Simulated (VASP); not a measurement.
# CuO (C2/c) in VASP: single point with PBE+U

Aim: the single point of CuO with PBE+U.

Everything below comes from runs of VASP 6.6.1. Logs are shortened: lines on timing, memory, paths and dates and some standing lists are left out, and cuts for length are marked.

### Step 1. The cell of the first run

It takes space group C2/c (No. 15, monoclinic). Conventional cell: a = 4.598 Å, b = 3.460 Å, c = 5.151 Å, α = 90.00°, β = 98.28°, γ = 90.00°. Within 2.6 Å of Cu (site symmetry -1) lie 4 O at 1.94 to 1.95 Å. Within 2.7 Å of O (site symmetry 2) lie 4 Cu at 1.94 to 1.95 Å and 2 O at 2.62 Å.

### Step 2. Single point, PBE+U, collinear spin

INCAR reads:

```
SYSTEM = CuO
ALGO = Normal
EDIFF = 1E-6
ENCUT = 600
GGA = PE
GGA_COMPAT = .False.
ISIF = 2
ISMEAR = 0
ISPIN = 2
LASPH = .True.
LCHARG = .False.
LDAU = .True.
LDAUJ = 0 0
LDAUL = 2 -1
LDAUPRINT = 1
LDAUTYPE = 2
LDAUU = 4 0
LMAXMIX = 4
LORBIT = 11
LREAL = .False.
LWAVE = .False.
MAGMOM = 0.67 0.67 0 0
NBANDS = 29
NELM = 200
PREC = Accurate
SIGMA = 0.05
```

KPOINTS reads:

```
k-points
0
Gamma
  8 8 4
  0 0 0
```

POSCAR reads:

```
CuO
1.0
    2.2987438679     -1.7298529342      0.0212374245
    2.2987438679      1.7298529342      0.0212374245
   -0.7885130198      0.0000000000      5.0901662667
Cu O
2 2
Direct
    0.0000000000      0.5000000000      0.0000000000
    0.5000000000      0.0000000000      0.5000000000
    0.5673458510      0.4326541490      0.2500000000
    0.4326541490      0.5673458510      0.7500000000
```

Potentials or basis: VASP PAW PBE potentials, release 64 (Cu, O).

Started as:

```sh
cat potpaw_PBE.64/Cu/POTCAR potpaw_PBE.64/O/POTCAR > POTCAR
mpirun -np 1 vasp_std > vasp.out
```

OUTCAR:

```text
SYSTEM = CuO
   EDIFF = 1E-6
   ENCUT = 600
   GGA = PE
   ISIF = 2
   ISMEAR = 0
   ISPIN = 2
   LASPH = .True.
   LORBIT = 11
   LREAL = .False.
   NELM = 200
   PREC = Accurate

 ion  position               nearest neighbor table
   1  0.000  0.500  0.000-   3 1.94   4 1.94   4 1.95   3 1.95
   2  0.500  0.000  0.500-   4 1.94   3 1.94   4 1.95   3 1.95
   3  0.567  0.433  0.250-   2 1.94   1 1.94   2 1.95   1 1.95
   4  0.433  0.567  0.750-   1 1.94   2 1.94   2 1.95   1 1.95

  LATTYP: Found a base centered monoclinic cell.
 ALAT       =     4.5976839380
 B/A-ratio  =     0.7524888433
 C/A-ratio  =     1.1203201850
 COS(beta)  =    -0.1439472645

  Lattice vectors:

 A1 = (   2.2987438679,  -1.7298529342,   0.0212374245)
 A2 = (   2.2987438679,   1.7298529342,   0.0212374245)
 A3 = (  -0.7885130198,   0.0000000000,   5.0901662667)

Analysis of symmetry for initial positions (statically):
=====================================================================
 Subroutine PRICEL returns:
 Original cell was already a primitive cell.

 Routine SETGRP: Setting up the symmetry group for a
 base centered monoclinic supercell.

 Subroutine GETGRP returns: Found  4 space group operations
 (whereof  2 operations were pure point group operations)
 out of a pool of  4 trial point group operations.

The static configuration has the point symmetry S_2 .
 The point group associated with its full space group is C_2h.

Analysis of symmetry for dynamics (positions and initial velocities):
=====================================================================
 Subroutine PRICEL returns:
 Original cell was already a primitive cell.

 Routine SETGRP: Setting up the symmetry group for a
 base centered monoclinic supercell.

 Subroutine GETGRP returns: Found  4 space group operations
 (whereof  2 operations were pure point group operations)
 out of a pool of  4 trial point group operations.

The dynamic configuration has the point symmetry S_2 .
 The point group associated with its full space group is C_2h.

Analysis of structural, dynamic, and magnetic symmetry:
=====================================================================
 Subroutine PRICEL returns:
 Original cell was already a primitive cell.

 Routine SETGRP: Setting up the symmetry group for a
 base centered monoclinic supercell.

 Subroutine GETGRP returns: Found  4 space group operations
 (whereof  2 operations were pure point group operations)
 out of a pool of  4 trial point group operations.

The overall configuration has the point symmetry S_2 .
 The point group associated with its full space group is C_2h.

 Subroutine INISYM returns: Found  4 space group operations
 (whereof  2 operations are pure point group operations),
 and found     1 'primitive' translations

[... 146 lines left out ...]
  0.9625 -0.0009  0.0089 -0.0054  0.0015
 -0.0009  0.9921 -0.0004 -0.0259  0.0079
  0.0089 -0.0004  0.9746  0.0014 -0.0015
 -0.0054 -0.0259  0.0014  1.0068 -0.0098
  0.0015  0.0079 -0.0015 -0.0098  0.9767

spin component  2

  0.9506 -0.0314  0.0124  0.0349 -0.0104
 -0.0314  0.7835  0.0082  0.2522 -0.0740
  0.0124  0.0082  0.9690 -0.0102  0.0014
  0.0349  0.2522 -0.0102  0.6176  0.1029
 -0.0104 -0.0740  0.0014  0.1029  0.9351

 occupancies and eigenvectors

  o =  0.4003  v =  0.0000  0.0000  0.0000  0.0000  0.0000 -0.0870 -0.5685  0.0247  0.7843 -0.2313      0.0000  0.0000  0.0000  0.0000  0.0000  0.0000  0.0000  0.0000  0.0000  0.0000
  o =  0.9474  v =  0.0000  0.0000  0.0000  0.0000  0.0000  0.8511  0.1604 -0.4494  0.1961 -0.0974      0.0000  0.0000  0.0000  0.0000  0.0000  0.0000  0.0000  0.0000  0.0000  0.0000
  o =  0.9566  v =  0.8613  0.1609 -0.4429  0.1732 -0.0785  0.0000  0.0000  0.0000  0.0000  0.0000      0.0000  0.0000  0.0000  0.0000  0.0000  0.0000  0.0000  0.0000  0.0000  0.0000
  o =  0.9654  v =  0.0000  0.0000  0.0000  0.0000  0.0000  0.1002 -0.0222  0.0946  0.2728  0.9519      0.0000  0.0000  0.0000  0.0000  0.0000  0.0000  0.0000  0.0000  0.0000  0.0000
  o =  0.9669  v =  0.0000  0.0000  0.0000  0.0000  0.0000 -0.1356  0.7913  0.2780  0.5083 -0.1406      0.0000  0.0000  0.0000  0.0000  0.0000  0.0000  0.0000  0.0000  0.0000  0.0000
  o =  0.9731  v = -0.0966  0.7548  0.2980  0.5723  0.0689  0.0000  0.0000  0.0000  0.0000  0.0000      0.0000  0.0000  0.0000  0.0000  0.0000  0.0000  0.0000  0.0000  0.0000  0.0000
  o =  0.9737  v =  0.1280 -0.2036  0.0611  0.1430  0.9581  0.0000  0.0000  0.0000  0.0000  0.0000      0.0000  0.0000  0.0000  0.0000  0.0000  0.0000  0.0000  0.0000  0.0000  0.0000
  o =  0.9759  v =  0.0000  0.0000  0.0000  0.0000  0.0000  0.4896 -0.1562  0.8433 -0.1166 -0.1056      0.0000  0.0000  0.0000  0.0000  0.0000  0.0000  0.0000  0.0000  0.0000  0.0000
  o =  0.9797  v =  0.4787 -0.1532  0.8432 -0.1406 -0.1293  0.0000  0.0000  0.0000  0.0000  0.0000      0.0000  0.0000  0.0000  0.0000  0.0000  0.0000  0.0000  0.0000  0.0000  0.0000
  o =  1.0297  v = -0.0578 -0.5827  0.0207  0.7761 -0.2333  0.0000  0.0000  0.0000  0.0000  0.0000      0.0000  0.0000  0.0000  0.0000  0.0000  0.0000  0.0000  0.0000  0.0000  0.0000

atom =   2  type =  1  l = 2

 onsite density matrix

spin component  1

  0.9625 -0.0009 -0.0089  0.0054 -0.0015
 -0.0009  0.9921  0.0004  0.0259 -0.0079
 -0.0089  0.0004  0.9746  0.0014 -0.0015
  0.0054  0.0259  0.0014  1.0068 -0.0098
 -0.0015 -0.0079 -0.0015 -0.0098  0.9767

spin component  2

  0.9506 -0.0314 -0.0124 -0.0349  0.0104
 -0.0314  0.7835 -0.0082 -0.2522  0.0740
 -0.0124 -0.0082  0.9690 -0.0102  0.0014
 -0.0349 -0.2522 -0.0102  0.6176  0.1029
  0.0104  0.0740  0.0014  0.1029  0.9351

 occupancies and eigenvectors

  o =  0.4003  v =  0.0000  0.0000  0.0000  0.0000  0.0000  0.0870  0.5685  0.0247  0.7843 -0.2313      0.0000  0.0000  0.0000  0.0000  0.0000  0.0000  0.0000  0.0000  0.0000  0.0000
  o =  0.9474  v =  0.0000  0.0000  0.0000  0.0000  0.0000 -0.8511 -0.1604 -0.4494  0.1961 -0.0974      0.0000  0.0000  0.0000  0.0000  0.0000  0.0000  0.0000  0.0000  0.0000  0.0000
  o =  0.9566  v =  0.8613  0.1609  0.4429 -0.1732  0.0785  0.0000  0.0000  0.0000  0.0000  0.0000      0.0000  0.0000  0.0000  0.0000  0.0000  0.0000  0.0000  0.0000  0.0000  0.0000
  o =  0.9654  v =  0.0000  0.0000  0.0000  0.0000  0.0000 -0.1002  0.0222  0.0946  0.2728  0.9519      0.0000  0.0000  0.0000  0.0000  0.0000  0.0000  0.0000  0.0000  0.0000  0.0000
  o =  0.9669  v =  0.0000  0.0000  0.0000  0.0000  0.0000  0.1356 -0.7913  0.2780  0.5083 -0.1406      0.0000  0.0000  0.0000  0.0000  0.0000  0.0000  0.0000  0.0000  0.0000  0.0000
  o =  0.9731  v =  0.0966 -0.7548  0.2980  0.5723  0.0689  0.0000  0.0000  0.0000  0.0000  0.0000      0.0000  0.0000  0.0000  0.0000  0.0000  0.0000  0.0000  0.0000  0.0000  0.0000
  o =  0.9737  v = -0.1280  0.2036  0.0611  0.1430  0.9581  0.0000  0.0000  0.0000  0.0000  0.0000      0.0000  0.0000  0.0000  0.0000  0.0000  0.0000  0.0000  0.0000  0.0000  0.0000
  o =  0.9759  v =  0.0000  0.0000  0.0000  0.0000  0.0000 -0.4896  0.1562  0.8433 -0.1166 -0.1056      0.0000  0.0000  0.0000  0.0000  0.0000  0.0000  0.0000  0.0000  0.0000  0.0000
  o =  0.9797  v =  0.4787 -0.1532 -0.8432  0.1406  0.1293  0.0000  0.0000  0.0000  0.0000  0.0000      0.0000  0.0000  0.0000  0.0000  0.0000  0.0000  0.0000  0.0000  0.0000  0.0000
  o =  1.0297  v =  0.0578  0.5827  0.0207  0.7761 -0.2333  0.0000  0.0000  0.0000  0.0000  0.0000      0.0000  0.0000  0.0000  0.0000  0.0000  0.0000  0.0000  0.0000  0.0000  0.0000

 number of electron      33.9999996 magnetization       1.9906934

 Free energy of the ion-electron system (eV)
  ---------------------------------------------------
  ext. energy  EPLUGINS =         0.00000000
  ---------------------------------------------------
  free energy    TOTEN  =       -17.13030975 eV

  energy without entropy =      -17.12999576  energy(sigma->0) =      -17.13015275

 E-fermi :   5.5068     XC(G=0): -11.8478

 val. band max:        5.4536418177   @ k =   0.5000   0.3750   0.0000
 cond. band min:       5.5221564649   @ k =  -0.3750   0.3750   0.0000
 fundamental gap:      0.0685146472
 Fermi energy:         5.5068496960

 spin component 1

 k-point     1 :       0.0000    0.0000    0.0000
  band No.  band energies     occupation
      1     -14.2589      1.00000
      2     -12.9027      1.00000
      3      -2.9470      1.00000
      4      -1.7308      1.00000
      5      -1.3427      1.00000
      6       0.3418      1.00000
[... 1529 lines left out ...]
     28      25.4825      0.00000
     29      27.0787      0.00000

 [... further k-points ...]

------------------------ aborting loop because EDIFF is reached ----------------------------------------

  FORCE on cell =-STRESS in cart. coord.  units (eV):
  Direction    XX          YY          ZZ          XY          YZ          ZX
  --------------------------------------------------------------------------------------
  -------------------------------------------------------------------------------------
  Total        1.6535750      1.7463065      1.5463254      0.0000000      0.0000000      0.1300348
  in kB       65.3509126     69.0157505     61.1122998      0.0000000      0.0000000      5.1391031
  external PRESSURE =      65.1596543 kB  Pullay stress =       0.0000000 kB

 VOLUME and BASIS-vectors are now :
 -----------------------------------------------------------------------------
  energy-cutoff  :      600.00
  volume of cell :       40.54
      direct lattice vectors                 reciprocal lattice vectors
     2.298743868 -1.729852934  0.021237425     0.217199249 -0.289041912  0.033646138
     2.298743868  1.729852934  0.021237425     0.217199249  0.289041912  0.033646138
    -0.788513020  0.000000000  5.090166267    -0.001812417  0.000000000  0.196176477

 POSITION                                       TOTAL-FORCE (eV/Angst)
 -----------------------------------------------------------------------------------
      1.14937      0.86493      0.01062         0.000000      0.000000      0.000000
      0.75512     -0.86493      2.55570         0.000000      0.000000      0.000000
      2.10162     -0.23300      1.29378         0.000000     -0.003147     -0.000000
      1.70736      0.23300      3.83886        -0.000000      0.003147      0.000000
 -----------------------------------------------------------------------------------
    total drift:                               -0.000000     -0.000000     -0.000000

  FREE ENERGIE OF THE ION-ELECTRON SYSTEM (eV)
  ---------------------------------------------------
  free  energy   TOTEN  =       -17.1303097462 eV

  energy  without entropy=      -17.1299957594  energy(sigma->0) =      -17.13015275

 total charge

# of ion       s       p       d       tot
------------------------------------------
    1        0.386   0.402   9.147   9.935
    2        0.386   0.402   9.147   9.935
    3        1.554   3.449   0.000   5.003
    4        1.554   3.449   0.000   5.003
--------------------------------------------------
tot          3.879   7.701  18.295  29.875

 magnetization (x)

# of ion       s       p       d       tot
------------------------------------------
    1       -0.004   0.003   0.657   0.656
    2       -0.004   0.003   0.657   0.656
    3        0.020   0.279   0.000   0.299
    4        0.020   0.279   0.000   0.299
--------------------------------------------------
tot          0.033   0.564   1.314   1.911
```

It took 5.8 min on 1 thread of Oxide Virtual Turin-like, shared host; peak memory 0.26 GiB.

What came out:

```
Free energy                                           : -17.1303 eV
Pressure                                              : 6.5 GPa
Largest force                                         : 0.003 eV/Å
Band gap on the k mesh                                : zero (filled and empty bands overlap)
Net moment                                            : 1.99 μB per cell
Site moments                                          : Cu +0.66; O +0.30 μB
Valence electrons inside the program's atomic spheres : Cu 9.94; O 5.00
```

Forces in eV/Å, atoms in the order of the input:
```
Cu   0.000  0.000  0.000
Cu   0.000  0.000  0.000
O    0.000 -0.003  0.000
O    0.000  0.003  0.000
```

Levels at points of the mesh, in eV from the Fermi level:
Spin up:
| k point | band 16 | band 17 | band 18 | band 19 | band 20 | band 21 |
| --- | --- | --- | --- | --- | --- | --- |
| (0.00, 0.00, 0.00) | -2.49 | -0.64 | -0.09 | 1.64 | 6.45 | 8.03 |
| (0.50, 0.00, 0.00) | -2.11 | -1.00 | -0.70 | 4.70 | 6.65 | 7.00 |
| (0.50, 0.50, 0.00) | -2.68 | -1.79 | 0.06 | 3.42 | 7.44 | 8.53 |
| (0.00, 0.00, 0.50) | -2.11 | -0.80 | -0.80 | 3.94 | 3.94 | 11.81 |
| (0.50, 0.00, 0.50) | -2.77 | -1.33 | -0.30 | 5.25 | 6.60 | 8.34 |
| (0.50, 0.50, 0.50) | -2.44 | -1.87 | -1.87 | 5.17 | 5.17 | 9.32 |
Spin down:
```csv
k point,band 14,band 15,band 16,band 17,band 18,band 19
"(0.00, 0.00, 0.00)",-2.41,-2.32,-1.89,1.30,1.93,2.11
"(0.50, 0.00, 0.00)",-2.51,-2.27,-1.57,1.34,1.54,4.80
"(0.50, 0.50, 0.00)",-3.19,-2.14,-1.42,0.03,2.38,3.41
"(0.00, 0.00, 0.50)",-3.15,-1.58,-1.58,1.46,1.46,4.25
"(0.50, 0.00, 0.50)",-2.64,-2.31,-2.26,0.91,1.84,5.39
"(0.50, 0.50, 0.50)",-2.54,-1.85,-1.85,0.90,0.90,5.21
```

Eigenvalues of the final occupation matrices:
| site | spin | trace | eigenvalues |
| --- | --- | --- | --- |
| site 1 d | 1 | 4.91 | 0.96 0.97 0.97 0.98 1.03 |
| site 1 d | 2 | 4.26 | 0.40 0.95 0.97 0.97 0.98 |
| site 2 d | 1 | 4.91 | 0.96 0.97 0.97 0.98 1.03 |
| site 2 d | 2 | 4.26 | 0.40 0.95 0.97 0.97 0.98 |

Caveat: the cell stands under pressure; semilocal functionals underestimate gaps, and a narrow one can read as zero.

The gap in the log of VASP goes by the Fermi energy; the results here count the filled bands.